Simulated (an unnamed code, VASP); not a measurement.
One calculation of CoPtO2, two programs

Contents of INCAR:

```
SYSTEM = CoPtO2
ALGO = Fast ; EDIFF = 1E-6
ENCUT = 520 ; GGA = PS
ISIF = 2 ; ISMEAR = 0
LASPH = .True. ; LCHARG = .True.
LELF = .True. ; LREAL = .False.
LVHAR = .True. ; LWAVE = .False.
NBANDS = 24 ; NELM = 80
PREC = Accurate ; SIGMA = 0.1
```

File KPOINTS:

```
k-points
0
Gamma
  18 18 18
  0 0 0
```

Contents of POSCAR:

```
CoPtO2
1.0
    1.4050915611      0.8112299911      5.8988731694
   -1.4050915611      0.8112299911      5.8988731694
    0.0000000000     -1.6224599821      5.8988731694
Co Pt O
1 1 2
Direct
    0.5000000000      0.5000000000      0.5000000000
    0.0000000000      0.0000000000      0.0000000000
    0.8877632707      0.8877632707      0.8877632707
    0.1122367293      0.1122367293      0.1122367293
```

Input for the unnamed code:

```yaml
crystal:
  lattice:
    - [1.4050915614, 0.8112299912, 5.8988731688]
    - [-1.4050915614, 0.8112299912, 5.8988731688]
    - [0.0, -1.6224599824, 5.8988731688]
  atoms:
    - { symbol: Co, position: [0.5, 0.5, 0.5] }
    - { symbol: Pt, position: [0.0, 0.0, 0.0] }
    - { symbol: O, position: [0.8877632707, 0.8877632707, 0.8877632707] }
    - { symbol: O, position: [0.1122367293, 0.1122367293, 0.1122367293] }
basis:
  ecutwfc: 420
kpoints:
  mp_grid: { grid: [18, 18, 18] }
  band_path:
    path:
      - [[0.0, 0.0, 0.0], [0.5, 0.5, 0.5], [0.82072497, 0.17927503, 0.5]]
      - [[0.5, -0.17927503, 0.17927503], [0.5, 0.0, 0.0], [0.0, 0.0, 0.0], [0.33963751, -0.33963751, 0.0]]
      - [[0.66036249, 0.0, 0.33963751], [0.5, 0.0, 0.5], [0.0, 0.0, 0.0]]
    npoints: 14
hamiltonian:
  xc: pbesol
scf:
  occupations: { method: gaussian, width: 0.1 }
  n_extra_bands: 10
output:
  forces: true
  stress: true
  eigenvalues: true
  populations: true
  dos: { projected: true, de: 0.02, nscf_kmesh: { grid: [27, 27, 27] } }
  bader: true
  write_density: true
  write_potential: true
  elf: true
  volumetric_format: npy
```

Alike in both runs: task single point; functional PBEsol; k mesh 18 × 18 × 18; occupations gaussian, width 0.1 eV; no spin polarisation.

```csv
,VASP,unnamed code
version,VASP 6.6.1,unnamed code
potentials or method,"VASP PAW PBE potentials, release 64 (Co, Pt, O)","scalar-relativistic, plane waves, PAW"
plane-wave cutoff (eV),520,420
valence electrons in the cell,31,47
```

```csv
,VASP,unnamed code,unnamed code less VASP
gap on the k mesh at the Fermi level (eV),none,none,-
pressure (GPa),0.1,0.0,-0.10
"traceless stress, the component that is largest in VASP (GPa)",0.52,0.00,-0.515
```

VASP's potentials were made for PBE, not for PBEsol. A gap of «none» marks a metal or a gap that the smearing closes. With one functional, cell and mesh, what is left measures potentials, basis and numerics. VASP's potentials hold 31 valence electrons a cell and the unnamed code's 47, so a difference there can come from the potentials and not from the codes.

Neither program's run includes spin-orbit coupling.

Run times:

|  | unnamed code | VASP |
| --- | --- | --- |
| wall time | 176 s | not given |
| run on | 1 thread | 1 core |
| processor | Arm Neoverse V2 | virtual AMD Turin |
| launch command | `dft run input.yaml --threads 1 --pin off --max-ram 2560MiB --backend cpu --events-out ev --progress --plain --runs-dir out` | `mpirun -np 1 vasp_std > vasp.out` |

Each run was timed once on a shared host, so it is rough. A time includes anything else that the run computed. The unnamed code was a development build.
